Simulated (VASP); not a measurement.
# NiO (Fm-3m) in VASP: single point with LDA+U

Aim: the single point of NiO with LDA+U.

Program: VASP 6.6.1. These are calculated values, not measurements. Logs are shortened: lines on timing, memory, paths and dates and some standing lists are left out, and cuts for length are marked.

**1. The cell of the first run**

The structure is cubic, space group Fm-3m (No. 225). The conventional cell has a = 4.183 Å, b = 4.183 Å, c = 4.183 Å, α = 90.00°, β = 90.00°, γ = 90.00°. Within 2.8 Å of Ni (site symmetry m-3m) lie 6 O at 2.09 Å. O (site symmetry m-3m) has 6 Ni at 2.09 Å within 2.8 Å.

**2. Single point, LDA+U**

INCAR reads:

```
SYSTEM = NiO
  PREC = Accurate
  ENCUT = 600
  EDIFF = 1E-6
  ISMEAR = 0
  SIGMA = 0.05
  LREAL = .False.
  LASPH = .True.
  NELM = 200
  ALGO = Normal
  ISIF = 2
  LWAVE = .False.
  LCHARG = .True.
  LMAXMIX = 4
  LDAU = .True.
  LDAUTYPE = 1
  LDAUL = 2 -1
  LDAUU = 5 0
  LDAUJ = 0.9 0
  LDAUPRINT = 1
  LELF = .True.
  LVHAR = .True.
  NBANDS = 32
  GGA_COMPAT = .False.
```

KPOINTS reads:

```
regular mesh
0
Gamma
  8 8 8
  0 0 0
```

POSCAR reads:

```
NiO
1.0
    0.0000000000      2.0913095100      2.0913095100
    2.0913095100      0.0000000000      2.0913095100
    4.1826190200      4.1826190200      0.0000000000
Ni O
2 2
Direct
    0.0000000000      0.0000000000      0.0000000000
    0.0000000000      0.0000000000      0.5000000000
    0.5000000000      0.5000000000      0.2500000000
    0.5000000000      0.5000000000      0.7500000000
```

Potentials or basis: VASP PAW LDA potentials, release 64 (Ni_sv_GW, O).

Started as:

```sh
$ cat potpaw_LDA.64/Ni_sv_GW/POTCAR potpaw_LDA.64/O/POTCAR > POTCAR
$ mpirun -np 1 vasp_std > vasp.out
```

OUTCAR:

```text
SYSTEM = NiO
   PREC = Accurate
   ENCUT = 600
   EDIFF = 1E-6
   ISMEAR = 0
   LREAL = .False.
   LASPH = .True.
   NELM = 200
   ISIF = 2

 ion  position               nearest neighbor table
   1  0.000  0.000  0.000-   4 2.09   3 2.09   4 2.09   3 2.09   4 2.09   3 2.09
   2  0.000  0.000  0.500-   3 2.09   3 2.09   4 2.09   3 2.09   4 2.09   4 2.09
   3  0.500  0.500  0.250-   1 2.09   1 2.09   2 2.09   1 2.09   2 2.09   2 2.09
   4  0.500  0.500  0.750-   2 2.09   1 2.09   2 2.09   1 2.09   2 2.09   1 2.09

  LATTYP: Found a trigonal (rhomboedric) cell.
 ALAT       =     5.1226411937
 COS(alpha) =     0.8333333333

  Lattice vectors:

 A1 = (   4.1826190200,   2.0913095100,  -2.0913095100)
 A2 = (   2.0913095100,   2.0913095100,  -4.1826190200)
 A3 = (   2.0913095100,   4.1826190200,  -2.0913095100)

Analysis of symmetry for initial positions (statically):
=====================================================================
 Subroutine PRICEL returns following result:

  LATTYP: Found a face centered cubic cell.
 ALAT       =     4.1826190200

  Lattice vectors:

 A1 = (   0.0000000000,   2.0913095100,   2.0913095100)
 A2 = (   2.0913095100,   0.0000000000,   2.0913095100)
 A3 = (   2.0913095100,   2.0913095100,   0.0000000000)

   2 primitive cells build up your supercell.

 Routine SETGRP: Setting up the symmetry group for a
 trigonal (rhombohedral) supercell.

 Subroutine GETGRP returns: Found 12 space group operations
 (whereof 12 operations were pure point group operations)
 out of a pool of 12 trial point group operations.

The static configuration has the point symmetry D_3d.

Analysis of symmetry for dynamics (positions and initial velocities):
=====================================================================
 Subroutine PRICEL returns following result:

  LATTYP: Found a face centered cubic cell.
 ALAT       =     4.1826190200

  Lattice vectors:

 A1 = (   0.0000000000,   2.0913095100,   2.0913095100)
 A2 = (   2.0913095100,   0.0000000000,   2.0913095100)
 A3 = (   2.0913095100,   2.0913095100,   0.0000000000)

   2 primitive cells build up your supercell.

 Routine SETGRP: Setting up the symmetry group for a
 trigonal (rhombohedral) supercell.

 Subroutine GETGRP returns: Found 12 space group operations
 (whereof 12 operations were pure point group operations)
 out of a pool of 12 trial point group operations.

The dynamic configuration has the point symmetry D_3d.

 Subroutine INISYM returns: Found 12 space group operations
 (whereof 12 operations are pure point group operations),
 and found     2 'primitive' translations

----------------------------------------------------------------------------------------

                                     Primitive cell

  volume of cell :      18.2930

  direct lattice vectors                    reciprocal lattice vectors
     0.000000000  2.091309510  2.091309510    -0.239084649  0.239084649  0.239084649
     2.091309510  0.000000000  2.091309510     0.239084649 -0.239084649  0.239084649
     2.091309510  2.091309510  0.000000000     0.239084649  0.239084649 -0.239084649

  length of vectors
     2.957558272  2.957558272  2.957558272     0.414106759  0.414106759  0.414106759

  position of ions in fractional coordinates (direct lattice)
     0.000000000  0.000000000  0.000000000
     0.500000000  0.500000000  0.500000000

  ion indices of the primitive-cell ions
   primitive index   ion index
                 1           1
                 2           3

----------------------------------------------------------------------------------------

 KPOINTS: regular mesh

Automatic generation of k-mesh.
 Grid dimensions read from file:
 generate k-points for:    8    8    8

 Generating k-lattice:

  Cartesian coordinates                     Fractional coordinates (reciprocal lattice)
[... 53 lines left out ...]
   ICHARG =      2    charge: 1-file 2-atom 10-const
   ISPIN  =      1    spin polarized calculation?
   LNONCOLLINEAR =      F non collinear calculations
   LSORBIT =      F    spin-orbit coupling
   LASPH  =      T    aspherical Exc in radial PAW
   ENCUT  =  600.0 eV  44.10 Ry    6.64 a.u.   5.91  5.91 11.81*2*pi/ulx,y,z
   NELM   =    200;   NELMIN=  2; NELMDL= -5     # of ELM steps
   EDIFF  = 0.1E-05   stopping-criterion for ELM
   LREAL  =      F    real-space projection
   EDIFFG = 0.1E-04   stopping-criterion for IOM
   NSW    =      0    number of steps for IOM
   IBRION =     -1    ionic relax: 0-MD 1-quasi-New 2-CG
   NFREE  =      0    steps in history (QN), initial steepest desc. (CG)
   ISIF   =      2    stress and relaxation
   ISYM   =      2    0-nonsym 1-usesym 2-fastsym
   POTIM  = 0.5000    time-step for ionic-motion
   TEBEG  =    0.0;   TEEND  =   0.0 temperature during run
   PSTRESS=    0.0 pullay stress
   NELECT =      48.0000    total number of electrons
   NUPDOWN=      -1.0000    fix difference up-down
   EMIN   =  10.00;   EMAX   =-10.00  energy-range for DOS
   EFERMI =   0.00;   METHOD = LEGACY
   ISMEAR =     0;   SIGMA  =   0.05  broadening in eV -4-tet -1-fermi 0-gaus
   EFERMI_NEDOS =   21; number of points for ismear=-14 and -15
   IALGO  =     38    algorithm
   IMIX   =      4    mixing-type and parameters
     AMIX     =   0.40;   BMIX     =  1.00
     AMIX_MAG =   1.60;   BMIX_MAG =  1.00
  volume/ion in A,a.u.               =       9.15        61.72
  Fermi-wavevector in a.u.,A,eV,Ry     =   1.792188  3.386745 43.701074  3.211938
  Thomas-Fermi vector in A             =   2.854603
   LORBIT       =      0    0 simple, 1 ext, 2 COOP (PROOUT), +10 PAW based schemes
 LDA+U is selected, type is set to LDAUTYPE =  1
   angular momentum for each species LDAUL =     2   -1
   U (eV)           for each species LDAUU =   5.0  0.0
   J (eV)           for each species LDAUJ =   0.9  0.0
   GGA     = CA    functional components
   LHFCALC =     F    Hartree Fock is set to
   AEXX    =    0.0000 exact exchange contribution
   IVDW    =     0    specifies the selected vdW correction
   LEPSILON=     F    determine dielectric tensor
   LRPA    =     F    only Hartree local field effects (RPA)
 non-spin polarized calculation
 Gauss-broadening in eV      SIGMA  =   0.05
  energy-cutoff  :      600.00
  volume of cell :       36.59
 maximum number of plane-waves:      1232
   NGX = 11   NGY = 11   NGZ = 23

atom =   1  type =  1  l = 2

 onsite density matrix

spin component  1

  0.9178  0.0000 -0.0000  0.0000 -0.0000
  0.0000  0.9178 -0.0000 -0.0000  0.0000
 -0.0000 -0.0000  0.6068 -0.0000  0.0000
  0.0000 -0.0000 -0.0000  0.9178 -0.0000
 -0.0000  0.0000  0.0000 -0.0000  0.6068

spin component  2

  0.9178  0.0000 -0.0000  0.0000 -0.0000
  0.0000  0.9178 -0.0000 -0.0000  0.0000
 -0.0000 -0.0000  0.6068 -0.0000  0.0000
  0.0000 -0.0000 -0.0000  0.9178 -0.0000
 -0.0000  0.0000  0.0000 -0.0000  0.6068

 occupancies and eigenvectors

  o =  0.6068  v =  0.0001  0.0001  1.0000  0.0001  0.0000  0.0000  0.0000  0.0000  0.0000  0.0000      0.0000  0.0000  0.0000  0.0000  0.0000  0.0000  0.0000  0.0000  0.0000  0.0000
  o =  0.6068  v =  0.0000  0.0001  0.0000 -0.0001 -1.0000  0.0000  0.0000  0.0000  0.0000  0.0000      0.0000  0.0000  0.0000  0.0000  0.0000  0.0000  0.0000  0.0000  0.0000  0.0000
  o =  0.6068  v =  0.0000  0.0000  0.0000  0.0000  0.0000  0.0001  0.0001  1.0000  0.0001  0.0000      0.0000  0.0000  0.0000  0.0000  0.0000  0.0000  0.0000  0.0000  0.0000  0.0000
  o =  0.6068  v =  0.0000  0.0000  0.0000  0.0000  0.0000  0.0000  0.0001  0.0000 -0.0001 -1.0000      0.0000  0.0000  0.0000  0.0000  0.0000  0.0000  0.0000  0.0000  0.0000  0.0000
  o =  0.9178  v =  0.5774 -0.5774 -0.0000 -0.5774  0.0000  0.0000  0.0000  0.0000  0.0000  0.0000      0.0000  0.0000  0.0000  0.0000  0.0000  0.0000  0.0000  0.0000  0.0000  0.0000
  o =  0.9178  v =  0.0000  0.0000  0.0000  0.0000  0.0000  0.5774 -0.5774 -0.0000 -0.5774  0.0000      0.0000  0.0000  0.0000  0.0000  0.0000  0.0000  0.0000  0.0000  0.0000  0.0000
  o =  0.9179  v =  0.0000  0.0000  0.0000  0.0000  0.0000  0.0000 -0.7071 -0.0000  0.7071 -0.0002      0.0000  0.0000  0.0000  0.0000  0.0000  0.0000  0.0000  0.0000  0.0000  0.0000
  o =  0.9179  v =  0.0000 -0.7071 -0.0000  0.7071 -0.0002  0.0000  0.0000  0.0000  0.0000  0.0000      0.0000  0.0000  0.0000  0.0000  0.0000  0.0000  0.0000  0.0000  0.0000  0.0000
  o =  0.9179  v =  0.8165  0.4082 -0.0002  0.4082 -0.0000  0.0000  0.0000  0.0000  0.0000  0.0000      0.0000  0.0000  0.0000  0.0000  0.0000  0.0000  0.0000  0.0000  0.0000  0.0000
  o =  0.9179  v =  0.0000  0.0000  0.0000  0.0000  0.0000  0.8165  0.4082 -0.0002  0.4082 -0.0000      0.0000  0.0000  0.0000  0.0000  0.0000  0.0000  0.0000  0.0000  0.0000  0.0000

atom =   2  type =  1  l = 2

 onsite density matrix

spin component  1

  0.9178  0.0000 -0.0000  0.0000 -0.0000
  0.0000  0.9178 -0.0000 -0.0000  0.0000
 -0.0000 -0.0000  0.6068 -0.0000  0.0000
  0.0000 -0.0000 -0.0000  0.9178 -0.0000
 -0.0000  0.0000  0.0000 -0.0000  0.6068

spin component  2

  0.9178  0.0000 -0.0000  0.0000 -0.0000
  0.0000  0.9178 -0.0000 -0.0000  0.0000
 -0.0000 -0.0000  0.6068 -0.0000  0.0000
  0.0000 -0.0000 -0.0000  0.9178 -0.0000
 -0.0000  0.0000  0.0000 -0.0000  0.6068

 occupancies and eigenvectors

  o =  0.6068  v = -0.0000 -0.0001 -0.0034  0.0001  1.0000  0.0000  0.0000  0.0000  0.0000  0.0000      0.0000  0.0000  0.0000  0.0000  0.0000  0.0000  0.0000  0.0000  0.0000  0.0000
  o =  0.6068  v =  0.0000  0.0000  0.0000  0.0000  0.0000 -0.0000 -0.0001 -0.0034  0.0001  1.0000      0.0000  0.0000  0.0000  0.0000  0.0000  0.0000  0.0000  0.0000  0.0000  0.0000
  o =  0.6068  v =  0.0000  0.0000  0.0000  0.0000  0.0000 -0.0001 -0.0001 -1.0000 -0.0001 -0.0034      0.0000  0.0000  0.0000  0.0000  0.0000  0.0000  0.0000  0.0000  0.0000  0.0000
  o =  0.6068  v = -0.0001 -0.0001 -1.0000 -0.0001 -0.0034  0.0000  0.0000  0.0000  0.0000  0.0000      0.0000  0.0000  0.0000  0.0000  0.0000  0.0000  0.0000  0.0000  0.0000  0.0000
  o =  0.9178  v =  0.5774 -0.5774  0.0000 -0.5774  0.0000  0.0000  0.0000  0.0000  0.0000  0.0000      0.0000  0.0000  0.0000  0.0000  0.0000  0.0000  0.0000  0.0000  0.0000  0.0000
  o =  0.9178  v =  0.0000  0.0000  0.0000  0.0000  0.0000  0.5774 -0.5774  0.0000 -0.5774  0.0000      0.0000  0.0000  0.0000  0.0000  0.0000  0.0000  0.0000  0.0000  0.0000  0.0000
  o =  0.9179  v =  0.0000  0.0000  0.0000  0.0000  0.0000 -0.0571  0.6768  0.0000 -0.7339  0.0002      0.0000  0.0000  0.0000  0.0000  0.0000  0.0000  0.0000  0.0000  0.0000  0.0000
  o =  0.9179  v = -0.0571  0.6768  0.0000 -0.7339  0.0002  0.0000  0.0000  0.0000  0.0000  0.0000      0.0000  0.0000  0.0000  0.0000  0.0000  0.0000  0.0000  0.0000  0.0000  0.0000
  o =  0.9179  v =  0.8145  0.4567 -0.0002  0.3578  0.0000  0.0000  0.0000  0.0000  0.0000  0.0000      0.0000  0.0000  0.0000  0.0000  0.0000  0.0000  0.0000  0.0000  0.0000  0.0000
  o =  0.9179  v =  0.0000  0.0000  0.0000  0.0000  0.0000  0.8145  0.4567 -0.0002  0.3578  0.0000      0.0000  0.0000  0.0000  0.0000  0.0000  0.0000  0.0000  0.0000  0.0000  0.0000

 number of electron      48.0000026 magnetization

 Free energy of the ion-electron system (eV)
  ---------------------------------------------------
  ext. energy  EPLUGINS =         0.00000000
  ---------------------------------------------------
  free energy    TOTEN  =       -22.34790265 eV

  energy without entropy =      -22.34096758  energy(sigma->0) =      -22.34443512

 E-fermi :   6.4460     XC(G=0): -13.5378

 val. band max:        6.4448163287   @ k =  -0.1250   0.3750   0.1250
 cond. band min:       6.4462524439   @ k =  -0.2500  -0.3750   0.1250
 fundamental gap:      0.0014361152
 Fermi energy:         6.4460498426

 k-point     1 :       0.0000    0.0000    0.0000
  band No.  band energies     occupation
      1     -94.9522      2.00000
      2     -94.9492      2.00000
      3     -56.0183      2.00000
      4     -55.9883      2.00000
      5     -55.9883      2.00000
      6     -55.9838      2.00000
[... 829 lines left out ...]
     31      18.3794      0.00000
     32      20.1475      0.00000

 [... further k-points ...]
[... 5 lines left out ...]
  --------------------------------------------------------------------------------------
  -------------------------------------------------------------------------------------
  Total       -5.3991106     -5.3991106     -5.3991106     -0.0041861      0.0041861      0.0041861
  in kB     -236.4383291   -236.4383291   -236.4383291     -0.1833165      0.1833165      0.1833165
  external PRESSURE =    -236.4383291 kB  Pullay stress =       0.0000000 kB

 VOLUME and BASIS-vectors are now :
 -----------------------------------------------------------------------------
  energy-cutoff  :      600.00
  volume of cell :       36.59
      direct lattice vectors                 reciprocal lattice vectors
     0.000000000  2.091309510  2.091309510    -0.239084649  0.239084649  0.239084649
     2.091309510  0.000000000  2.091309510     0.239084649 -0.239084649  0.239084649
     4.182619020  4.182619020  0.000000000     0.119542324  0.119542324 -0.119542324

 POSITION                                       TOTAL-FORCE (eV/Angst)
 -----------------------------------------------------------------------------------
      0.00000      0.00000      0.00000        -0.000000      0.000000      0.000000
      2.09131      2.09131      0.00000         0.000000     -0.000000     -0.000000
      2.09131      2.09131      2.09131         0.000000      0.000000     -0.000000
      4.18262      4.18262      2.09131        -0.000000     -0.000000     -0.000000
 -----------------------------------------------------------------------------------
    total drift:                                0.000000      0.000000     -0.000000

  FREE ENERGIE OF THE ION-ELECTRON SYSTEM (eV)
  ---------------------------------------------------
  free  energy   TOTEN  =       -22.3479026520 eV

  energy  without entropy=      -22.3409675846  energy(sigma->0) =      -22.34443512
```

Run time: 2.3 min. Hardware: 1 thread of Intel Xeon Platinum 8375C at 2.90GHz (Ice Lake), shared host; peak memory 0.22 GiB.

Results:

```
Free energy            : -22.3479 eV
Pressure               : -23.6 GPa
Band gap on the k mesh : zero (bands 24 and 25 overlap by 0.47 eV)
```

Eigenvalues of the final occupation matrices:
```
    site  spin  trace               eigenvalues
site 1 d     1   3.97  0.61 0.61 0.92 0.92 0.92
site 1 d     2   3.97  0.61 0.61 0.92 0.92 0.92
site 2 d     1   3.97  0.61 0.61 0.92 0.92 0.92
site 2 d     2   3.97  0.61 0.61 0.92 0.92 0.92
```

Caveat: the cell stands under tension; the run has no spin polarisation; U without spin polarisation on a metal has little footing. Spin polarisation is off, so any magnetic state and its effect on volume and gap are missing.
